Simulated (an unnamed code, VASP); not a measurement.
# CaF2 in VASP and in the unnamed code

File INCAR:

```
SYSTEM = CaF2
PREC = Accurate
ENCUT = 520
EDIFF = 1E-8
ISMEAR = -1
SIGMA = 0.02
LREAL = .FALSE.
LASPH = .TRUE.
NELM = 120
ALGO = Normal
ISIF = 2
LWAVE = .FALSE.
LCHARG = .FALSE.
GGA = PS
LEFG = .TRUE.
NBANDS = 19
GGA_COMPAT = .FALSE.
```

The input KPOINTS:

```
regular mesh
0
G
  8 8 8
  0 0 0
```

The input POSCAR:

```
CaF2
1.0
    0.0000000000      2.7312500000      2.7312500000
    2.7312500000      0.0000000000      2.7312500000
    2.7312500000      2.7312500000      0.0000000000
Ca F
1 2
Direct
    0.0000000000      0.0000000000      0.0000000000
    0.2500000000      0.2500000000      0.2500000000
    0.7500000000      0.7500000000      0.7500000000
```

Input for the unnamed code:

```yaml
crystal:
  lattice:
    - [0.0, 2.73125, 2.73125]
    - [2.73125, 0.0, 2.73125]
    - [2.73125, 2.73125, 0.0]
  atoms:
    - { symbol: Ca, position: [0.0, 0.0, 0.0] }
    - { symbol: F, position: [0.25, 0.25, 0.25] }
    - { symbol: F, position: [0.75, 0.75, 0.75] }
kpoints:
  mp_grid: { grid: [8, 8, 8] }
  band_path:
    path:
      - [0.0, 0.0, 0.0]
      - [0.5, 0.0, 0.5]
      - [0.625, 0.25, 0.625]
      - [0.375, 0.375, 0.75]
      - [0.0, 0.0, 0.0]
      - [0.5, 0.5, 0.5]
      - [0.5, 0.25, 0.75]
      - [0.5, 0.0, 0.5]
    npoints: 8
scf:
  occupations: { method: fermi_dirac, width: 0.02 }
hamiltonian:
  xc: pbesol
  pseudopotentials: { kind: all_electron, datasets: crystal }
output:
  forces: true
  stress: true
  eigenvalues: true
  efg: { contact_densities: true }
```

Alike in both runs: task electric field gradients; functional PBEsol; k mesh 8 × 8 × 8; occupations fermi-dirac, width 0.02 eV; no spin polarisation.

```csv
,VASP,unnamed code
version,VASP 6.6.1,unnamed code
potentials or method,"VASP PAW PBE potentials, release 64 (Ca_sv, F), cutoff 520 eV","all-electron PAW with datasets made for the crystal, scalar-relativistic"
```

The unnamed code gave:

- gap on the k mesh at the Fermi level (eV): 7.10
- pressure (GPa): -1.9

Task: Which values does VASP return?

Result: gap on the k mesh at the Fermi level (eV): 7.09; pressure (GPa): -1.7.

VASP's potentials were made for PBE, not for PBEsol. The unnamed code ran all-electron here, and VASP with PAW potentials.

Time and hardware:

|  | VASP | unnamed code |
| --- | --- | --- |
| wall time | not given | 8.2 s |
| run on | 1 core | 1 thread |
| processor | AMD EPYC 9R45 (Zen 5) | Arm Neoverse V1 |
| launch command | `mpirun -np 1 vasp_std > vasp.out` | `dft run input.yaml --threads 1 --pin off --max-ram 6144MiB --backend cpu --events-out ev --progress --plain --runs-dir out` |

Each run was timed once on a host shared with other jobs, which can slow it. A time includes anything else that the run computed. The unnamed code was a development build. These times show the scale of the cost.
